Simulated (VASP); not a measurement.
# NiO (Fm-3m) in VASP: single point with PBEsol+U

Aim: the single point of NiO with PBEsol+U.

Program: VASP 6.6.1. These are calculated values, not measurements. Logs are shortened: lines on timing, memory, paths and dates and some standing lists are left out, and cuts for length are marked.

## (1) The cell of the first run

The structure is cubic, space group Fm-3m (No. 225). The conventional cell has a = 4.183 Å, b = 4.183 Å, c = 4.183 Å, α = 90.00°, β = 90.00°, γ = 90.00°. Ni (site symmetry m-3m) has 6 O at 2.09 Å within 2.8 Å. Within 2.8 Å of O (site symmetry m-3m) lie 6 Ni at 2.09 Å.

## (2) Single point, PBEsol+U

INCAR reads:

```
ALGO = Normal
EDIFF = 1E-6
ENCUT = 700
GGA = PS
GGA_COMPAT = False
ISIF = 2
ISMEAR = 0
LASPH = True
LCHARG = False
LDAU = True
LDAUJ = 0 0
LDAUL = 2 -1
LDAUPRINT = 1
LDAUTYPE = 2
LDAUU = 7.2 0
LMAXMIX = 4
LREAL = False
LWAVE = False
NBANDS = 19
NELM = 200
PREC = Accurate
SIGMA = 0.05
```

KPOINTS reads:

```
k-points
0
Gamma
  10 10 10
```

POSCAR reads:

```
NiO
1.0
    0.0000000000      2.0913095126      2.0913095126
    2.0913095126      0.0000000000      2.0913095126
    2.0913095126      2.0913095126      0.0000000000
Ni O
1 1
Direct
    0.0000000000      0.0000000000      0.0000000000
    0.5000000000      0.5000000000      0.5000000000
```

Potentials or basis: VASP PAW PBE potentials, release 64 (Ni_sv_GW, O).

On the command line:

```sh
cat potpaw_PBE.64/Ni_sv_GW/POTCAR potpaw_PBE.64/O/POTCAR > POTCAR
mpirun -np 1 vasp_std > vasp.out
```

OUTCAR:

```text
EDIFF = 1E-6
   ENCUT = 700
   GGA = PS
   ISIF = 2
   ISMEAR = 0
   LASPH = True
   LREAL = False
   NELM = 200
   PREC = Accurate

 ion  position               nearest neighbor table
   1  0.000  0.000  0.000-   2 2.09   2 2.09   2 2.09   2 2.09   2 2.09   2 2.09
   2  0.500  0.500  0.500-   1 2.09   1 2.09   1 2.09   1 2.09   1 2.09   1 2.09

  LATTYP: Found a face centered cubic cell.
 ALAT       =     4.1826190252

  Lattice vectors:

 A1 = (   0.0000000000,   2.0913095126,   2.0913095126)
 A2 = (   2.0913095126,   0.0000000000,   2.0913095126)
 A3 = (   2.0913095126,   2.0913095126,   0.0000000000)

Analysis of symmetry for initial positions (statically):
=====================================================================
 Subroutine PRICEL returns:
 Original cell was already a primitive cell.

 Routine SETGRP: Setting up the symmetry group for a
 face centered cubic supercell.

 Subroutine GETGRP returns: Found 48 space group operations
 (whereof 48 operations were pure point group operations)
 out of a pool of 48 trial point group operations.

The static configuration has the point symmetry O_h .

Analysis of symmetry for dynamics (positions and initial velocities):
=====================================================================
 Subroutine PRICEL returns:
 Original cell was already a primitive cell.

 Routine SETGRP: Setting up the symmetry group for a
 face centered cubic supercell.

 Subroutine GETGRP returns: Found 48 space group operations
 (whereof 48 operations were pure point group operations)
 out of a pool of 48 trial point group operations.

The dynamic configuration has the point symmetry O_h .

 Subroutine INISYM returns: Found 48 space group operations
 (whereof 48 operations are pure point group operations),
 and found     1 'primitive' translations

----------------------------------------------------------------------------------------

                                     Primitive cell

  volume of cell :      18.2930

  direct lattice vectors                    reciprocal lattice vectors
     0.000000000  2.091309513  2.091309513    -0.239084649  0.239084649  0.239084649
     2.091309513  0.000000000  2.091309513     0.239084649 -0.239084649  0.239084649
     2.091309513  2.091309513  0.000000000     0.239084649  0.239084649 -0.239084649

  length of vectors
     2.957558276  2.957558276  2.957558276     0.414106759  0.414106759  0.414106759

  position of ions in fractional coordinates (direct lattice)
     0.000000000  0.000000000  0.000000000
     0.500000000  0.500000000  0.500000000

  ion indices of the primitive-cell ions
   primitive index   ion index
                 1           1
                 2           2

----------------------------------------------------------------------------------------

 KPOINTS: k-points

Automatic generation of k-mesh.
 Grid dimensions read from file:
 generate k-points for:   10   10   10

 Generating k-lattice:

  Cartesian coordinates                     Fractional coordinates (reciprocal lattice)
    -0.023908465  0.023908465  0.023908465     0.100000000  0.000000000  0.000000000
     0.023908465 -0.023908465  0.023908465     0.000000000  0.100000000  0.000000000
     0.023908465  0.023908465 -0.023908465     0.000000000  0.000000000  0.100000000

  Length of vectors
     0.041410676  0.041410676  0.041410676

  Shift w.r.t. Gamma in fractional coordinates (k-lattice)
     0.000000000  0.000000000  0.000000000

 Subroutine IBZKPT returns following result:
 ===========================================

 Found     47 irreducible k-points:

 Following reciprocal coordinates:
            Coordinates               Weight
  0.000000  0.000000  0.000000      1.000000
  0.100000  0.000000  0.000000      8.000000
  0.200000  0.000000  0.000000      8.000000
  0.300000  0.000000  0.000000      8.000000
  0.400000  0.000000  0.000000      8.000000
  0.500000  0.000000  0.000000      4.000000
[... 16 lines left out ...]
  0.300000  0.300000  0.000000      6.000000
  0.400000  0.300000  0.000000     24.000000
 [... further k-points ...]
   k-points           NKPTS =     47   k-points in BZ     NKDIM =     47   number of bands    NBANDS=     19
   number of dos      NEDOS =    301   number of ions     NIONS =      2
   total plane-waves  NPLWV =  21952
   dimension x,y,z NGX =    28 NGY =   28 NGZ =   28
   dimension x,y,z NGXF=    56 NGYF=   56 NGZF=   56
   ions per type =               1   1
   NGX,Y,Z   is equivalent  to a cutoff of  15.74, 15.74, 15.74 a.u.
   NGXF,Y,Z  is equivalent  to a cutoff of  31.48, 31.48, 31.48 a.u.
 SYSTEM =  unknown system
   PREC   = accura    normal or accurate (medium, high low for compatibility)
   ISTART =      0    job   : 0-new  1-cont  2-samecut
   ICHARG =      2    charge: 1-file 2-atom 10-const
   ISPIN  =      1    spin polarized calculation?
   LNONCOLLINEAR =      F non collinear calculations
   LSORBIT =      F    spin-orbit coupling
   LASPH  =      T    aspherical Exc in radial PAW
   ENCUT  =  700.0 eV  51.45 Ry    7.17 a.u.   6.38  6.38  6.38*2*pi/ulx,y,z
   NELM   =    200;   NELMIN=  2; NELMDL= -5     # of ELM steps
   EDIFF  = 0.1E-05   stopping-criterion for ELM
   LREAL  =      F    real-space projection
   EDIFFG = 0.1E-04   stopping-criterion for IOM
   NSW    =      0    number of steps for IOM
   IBRION =     -1    ionic relax: 0-MD 1-quasi-New 2-CG
   NFREE  =      0    steps in history (QN), initial steepest desc. (CG)
   ISIF   =      2    stress and relaxation
   ISYM   =      2    0-nonsym 1-usesym 2-fastsym
   POTIM  = 0.5000    time-step for ionic-motion
   TEBEG  =    0.0;   TEEND  =   0.0 temperature during run
   PSTRESS=    0.0 pullay stress
   NELECT =      24.0000    total number of electrons
   NUPDOWN=      -1.0000    fix difference up-down
   EMIN   =  10.00;   EMAX   =-10.00  energy-range for DOS
   EFERMI =   0.00;   METHOD = LEGACY
   ISMEAR =     0;   SIGMA  =   0.05  broadening in eV -4-tet -1-fermi 0-gaus
   EFERMI_NEDOS =   21; number of points for ismear=-14 and -15
   IALGO  =     38    algorithm
   IMIX   =      4    mixing-type and parameters
     AMIX     =   0.40;   BMIX     =  1.00
     AMIX_MAG =   1.60;   BMIX_MAG =  1.00
  volume/ion in A,a.u.               =       9.15        61.72
  Fermi-wavevector in a.u.,A,eV,Ry     =   1.792188  3.386745 43.701074  3.211938
  Thomas-Fermi vector in A             =   2.854603
   LORBIT       =      0    0 simple, 1 ext, 2 COOP (PROOUT), +10 PAW based schemes
 LDA+U is selected, type is set to LDAUTYPE =  2
   angular momentum for each species LDAUL =     2   -1
   U (eV)           for each species LDAUU =   7.2  0.0
   J (eV)           for each species LDAUJ =   0.0  0.0
   GGA     = PS    functional components
   LHFCALC =     F    Hartree Fock is set to
   AEXX    =    0.0000 exact exchange contribution
   IVDW    =     0    specifies the selected vdW correction
   LEPSILON=     F    determine dielectric tensor
   LRPA    =     F    only Hartree local field effects (RPA)
 non-spin polarized calculation
 Gauss-broadening in eV      SIGMA  =   0.05
  energy-cutoff  :      700.00
  volume of cell :       18.29
 maximum number of plane-waves:       785
 NGX is ok and might be reduce to    28
   NGX = 13   NGY = 13   NGZ = 13

atom =   1  type =  1  l = 2

 onsite density matrix

spin component  1

  0.9248  0.0000 -0.0000  0.0000 -0.0000
  0.0000  0.9248 -0.0000  0.0000  0.0000
 -0.0000 -0.0000  0.6015 -0.0000  0.0000
  0.0000  0.0000 -0.0000  0.9248 -0.0000
 -0.0000  0.0000  0.0000 -0.0000  0.6015

spin component  2

  0.9248  0.0000 -0.0000  0.0000 -0.0000
  0.0000  0.9248 -0.0000  0.0000  0.0000
 -0.0000 -0.0000  0.6015 -0.0000  0.0000
  0.0000  0.0000 -0.0000  0.9248 -0.0000
 -0.0000  0.0000  0.0000 -0.0000  0.6015

 occupancies and eigenvectors

  o =  0.6015  v =  0.0000  0.0000  0.9938  0.0000 -0.1114  0.0000  0.0000  0.0000  0.0000  0.0000      0.0000  0.0000  0.0000  0.0000  0.0000  0.0000  0.0000  0.0000  0.0000  0.0000
  o =  0.6015  v =  0.0000  0.0000  0.0000  0.0000  0.0000  0.0000  0.0000  0.9938  0.0000 -0.1114      0.0000  0.0000  0.0000  0.0000  0.0000  0.0000  0.0000  0.0000  0.0000  0.0000
  o =  0.6015  v =  0.0000 -0.0000  0.1114  0.0000  0.9938  0.0000  0.0000  0.0000  0.0000  0.0000      0.0000  0.0000  0.0000  0.0000  0.0000  0.0000  0.0000  0.0000  0.0000  0.0000
  o =  0.6015  v =  0.0000  0.0000  0.0000  0.0000  0.0000  0.0000 -0.0000  0.1114  0.0000  0.9938      0.0000  0.0000  0.0000  0.0000  0.0000  0.0000  0.0000  0.0000  0.0000  0.0000
  o =  0.9248  v =  0.0000  0.9263 -0.0000  0.3769  0.0000  0.0000  0.0000  0.0000  0.0000  0.0000      0.0000  0.0000  0.0000  0.0000  0.0000  0.0000  0.0000  0.0000  0.0000  0.0000
  o =  0.9248  v =  0.0000  0.0000  0.0000  0.0000  0.0000  0.0000  0.9263 -0.0000  0.3769  0.0000      0.0000  0.0000  0.0000  0.0000  0.0000  0.0000  0.0000  0.0000  0.0000  0.0000
  o =  0.9248  v =  1.0000  0.0000  0.0000  0.0000  0.0000  0.0000  0.0000  0.0000  0.0000  0.0000      0.0000  0.0000  0.0000  0.0000  0.0000  0.0000  0.0000  0.0000  0.0000  0.0000
  o =  0.9248  v =  0.0000  0.0000  0.0000  0.0000  0.0000  1.0000  0.0000  0.0000  0.0000  0.0000      0.0000  0.0000  0.0000  0.0000  0.0000  0.0000  0.0000  0.0000  0.0000  0.0000
  o =  0.9248  v =  0.0000  0.0000  0.0000  0.0000  0.0000  0.0000 -0.3769  0.0000  0.9263 -0.0000      0.0000  0.0000  0.0000  0.0000  0.0000  0.0000  0.0000  0.0000  0.0000  0.0000
  o =  0.9248  v =  0.0000 -0.3769  0.0000  0.9263 -0.0000  0.0000  0.0000  0.0000  0.0000  0.0000      0.0000  0.0000  0.0000  0.0000  0.0000  0.0000  0.0000  0.0000  0.0000  0.0000

 number of electron      24.0000000 magnetization

 Free energy of the ion-electron system (eV)
  ---------------------------------------------------
  ext. energy  EPLUGINS =         0.00000000
  ---------------------------------------------------
  free energy    TOTEN  =        -8.16642764 eV

  energy without entropy =       -8.16441145  energy(sigma->0) =       -8.16541954

 E-fermi :   6.6231     XC(G=0): -13.2310

 val. band max:        6.6157929192   @ k =  -0.4000   0.4000   0.1000
 cond. band min:       6.6383770339   @ k =   0.3000   0.2000   0.0000
 fundamental gap:      0.0225841147
 Fermi energy:         6.6231019047

 k-point     1 :       0.0000    0.0000    0.0000
  band No.  band energies     occupation
      1     -95.1621      2.00000
      2     -55.7430      2.00000
      3     -55.7430      2.00000
      4     -55.7430      2.00000
      5     -13.6864      2.00000
      6       2.8073      2.00000
[... 505 lines left out ...]
      6      -0.3377      2.00000
[... 11 lines left out ...]
     18      23.6531      0.00000
     19      34.7264      0.00000

 [... further k-points ...]

------------------------ aborting loop because EDIFF is reached ----------------------------------------

  FORCE on cell =-STRESS in cart. coord.  units (eV):
  Direction    XX          YY          ZZ          XY          YZ          ZX
  --------------------------------------------------------------------------------------
  -------------------------------------------------------------------------------------
  Total       -1.6819440     -1.6819440     -1.6819440      0.0000000      0.0000000     -0.0000000
  in kB     -147.3116759   -147.3116759   -147.3116759      0.0000000      0.0000000     -0.0000000
  external PRESSURE =    -147.3116759 kB  Pullay stress =       0.0000000 kB

 VOLUME and BASIS-vectors are now :
 -----------------------------------------------------------------------------
  energy-cutoff  :      700.00
  volume of cell :       18.29
      direct lattice vectors                 reciprocal lattice vectors
     0.000000000  2.091309513  2.091309513    -0.239084649  0.239084649  0.239084649
     2.091309513  0.000000000  2.091309513     0.239084649 -0.239084649  0.239084649
     2.091309513  2.091309513  0.000000000     0.239084649  0.239084649 -0.239084649

 POSITION                                       TOTAL-FORCE (eV/Angst)
 -----------------------------------------------------------------------------------
      0.00000      0.00000      0.00000         0.000000      0.000000      0.000000
      2.09131      2.09131      2.09131        -0.000000     -0.000000     -0.000000
 -----------------------------------------------------------------------------------
    total drift:                               -0.000000      0.000000      0.000000

  FREE ENERGIE OF THE ION-ELECTRON SYSTEM (eV)
  ---------------------------------------------------
  free  energy   TOTEN  =        -8.1664276421 eV

  energy  without entropy=       -8.1644114478  energy(sigma->0) =       -8.16541954
```

It took 17 s on 1 thread of Intel Xeon 6975P-C (Granite Rapids), shared host; peak memory 0.18 GiB.

What came out:

* Free energy: -8.1664 eV
* Pressure: -14.7 GPa
* Band gap on the k mesh: zero (bands 12 and 13 overlap by 2.84 eV)

Eigenvalues of the final occupation matrices:
```csv
site,spin,trace,eigenvalues
site 1 d,1,3.98,0.60 0.60 0.92 0.92 0.92
site 1 d,2,3.98,0.60 0.60 0.92 0.92 0.92
```

Caveat: the cell stands under tension; the PAW data sets were made with another functional, which shifts forces and pressure a little; the run has no spin polarisation; U without spin polarisation on a metal has little footing. Spin polarisation is off, so any magnetic state and its effect on volume and gap are missing.

The gap in the log of VASP goes by the Fermi energy; the results here count the filled bands.